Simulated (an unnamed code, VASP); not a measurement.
**One calculation of TaF, two programs**

```xyz
2
Lattice="3.0449 0.0000 0.0000 0.0000 3.0449 0.0000 0.0000 0.0000 3.0449" Properties=species:S:1:pos:R:3 pbc="T T T"
Ta    1.5224    1.5224    1.5224
F     0.0000    0.0000    0.0000
```

Change from the starting cell: species swapped into the LuZn type (Pm-3m, No. 221).

Alike in both runs: functional PBE; k mesh 6 × 6 × 6; occupations gaussian, width 0.2 eV; no spin polarisation.

The unnamed code relaxed the structure, and its values are those at the end. VASP's run is a single point on that final structure, the one shown.

|  | VASP | unnamed code |
| --- | --- | --- |
| version | VASP 6.6.1 | unnamed code |
| potentials or method | VASP PAW PBE potentials, release 64 (Ta_pv, F) | scalar-relativistic, plane waves, PAW |
| plane-wave cutoff (eV) | 600 | 420 |
| valence electrons in the cell | 18 | 20 |

VASP gave:

- gap on the k mesh at the Fermi level (eV): none
- pressure (GPa): -0.7

Which values does the unnamed code return?

gap on the k mesh at the Fermi level (eV): none; pressure (GPa): -0.5.

A gap of «none» marks a metal or a gap that the smearing closes. VASP's potentials hold 18 valence electrons a cell and the unnamed code's 20, so a difference there can come from the potentials and not from the codes.

Neither program's run includes spin-orbit coupling.

How long it took:

|  | unnamed code | VASP |
| --- | --- | --- |
| wall time | 3.5 s | not given |
| run on | 1 thread | 1 core |
| processor | Arm Neoverse V2 | Intel Xeon Platinum 8375C (Ice Lake) |
| launch command | `dft run input.yaml --threads 1 --pin off --max-ram 2560MiB --backend cpu --events-out ev --progress --plain --runs-dir out` | `mpirun -np 1 vasp_std > vasp.out` |

Each time is that of a single run on a host shared with other jobs, which can slow it. The unnamed code's time covers its whole relaxation, of 5 steps. The unnamed code was a development build.
